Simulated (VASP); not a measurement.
Runs of VASP 6.6.1 on Li2S. The structure is that of space group Fm-3m (No. 225), or close to it. The cells are those of the table. 

| cell | gap on the mesh (eV) | pressure (GPa) |
| --- | --- | --- |
| a = 3.968 Å, angles 60.0°, 3 atoms | 3.19 | (a) |
| a = 3.941 Å, angles 60.0°, 3 atoms | 3.17 | (c) |
| a = 4.049 Å, angles 60.0°, 3 atoms | 3.23 | -1.6 |
| a = 4.102 Å, angles 60.0°, 3 atoms | 3.25 | (b) |
| a = 4.023 Å, angles 60.0°, 3 atoms | 3.22 | -0.8 |
| a = 4.076 Å, angles 60.0°, 3 atoms | 3.24 | -2.2 |

Alike in all rows: task single point; level PBEsol; potentials or basis VASP PAW PBE potentials, release 64 (S, Li_sv); no spin polarisation; k mesh 8 × 8 × 8; cutoff (eV) 750; smearing fermi-dirac 0.05 eV.

Estimate the missing entries.

(a) 1.0; (b) -2.9; (c) 2.0.

Caveats: the PAW data sets were made with another functional, which shifts forces and pressure a little.

A k mesh can miss the band edges.

Run times: 6 timed runs behind this (PBEsol single point; inputs of 3 atoms) took 10 to 23 s of wall time each (median 12 s), on one MPI rank of Intel Xeon 6975P-C (Granite Rapids). Launch command: `mpirun -np 1 vasp_std > vasp.out`. The hosts were shared with other jobs, which can slow a run.
